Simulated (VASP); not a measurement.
Write the native input for VASP 6.6.1 that does the following.

| Property | Result |
| --- | --- |
| Task | single point |
| Functional | PBE |
| Potentials or basis | VASP PAW PBE potentials, release 64 (Al, H) |
| Cutoff | 520 eV |
| k mesh | 6 × 6 × 1 |
| Occupations | gaussian, width 0.1 eV |
| Spin | no spin polarisation |
| Dipole correction | yes |
| Further INCAR settings | ALGO = Normal; EDIFF = 1e-06; NBANDS = 32 |

The structure of Al6H lies in POSCAR:

```
Al6H
1.0
    5.7143028096      0.0000000000      0.0000000000
   -2.8571514048      4.9487313980      0.0000000000
    0.0000000000      0.0000000000     22.6016424636
Al H
12 2
Direct
    0.3333333333      0.1666666667      0.1769782885
    0.3333333333      0.6666666667      0.1769782885
    0.8333333333      0.1666666667      0.1769782885
    0.8333333333      0.6666666667      0.1769782885
    0.1666666667      0.3333333333      0.2787817904
    0.1666666667      0.8333333333      0.2787817904
    0.6666666667      0.3333333333      0.2787817904
    0.6666666667      0.8333333333      0.2787817904
    0.0000000000      0.0000000000      0.3805759903
    0.0000000000      0.5000000000      0.3805759903
    0.5000000000      0.0000000000      0.3805759903
    0.5000000000      0.5000000000      0.3805759903
    0.1370922758      0.2741845515      0.4004860478
    0.3629077242      0.7258154485      0.4004860478
```

The input as run:

INCAR

```
  PREC = Accurate
  ENCUT = 520
  EDIFF = 1E-6
  ISMEAR = 0
  SIGMA = 0.1
  LREAL = F
  LASPH = T
  NELM = 100
  ALGO = Normal
  ISIF = 2
  LWAVE = F
  LCHARG = T
  LDIPOL = T
  IDIPOL = 3
  DIPOL = 0.5 0.5 0.296
  GGA = PE
  LELF = T
  LVHAR = T
  LVACPOTAV = T
  NBANDS = 32
```

KPOINTS

```
regular mesh
0
Gamma
  6 6 1
```

Potentials or basis: VASP PAW PBE potentials, release 64 (Al, H).

The run is started by

```sh
$ cat potpaw_PBE.64/Al/POTCAR potpaw_PBE.64/H/POTCAR > POTCAR
$ mpirun -np 1 vasp_std > vasp.out
```

Results of the run:

| Property | Result |
| --- | --- |
| Largest force | 4.348 eV/Å |
| Band gap on the k mesh | zero (bands 19 and 20 overlap by 1.20 eV) |

Wall time 5.1 min on 1 thread of AMD EPYC 9R45 96-Core Processor (Zen 5), on a shared host, peak memory 0.67 GiB.
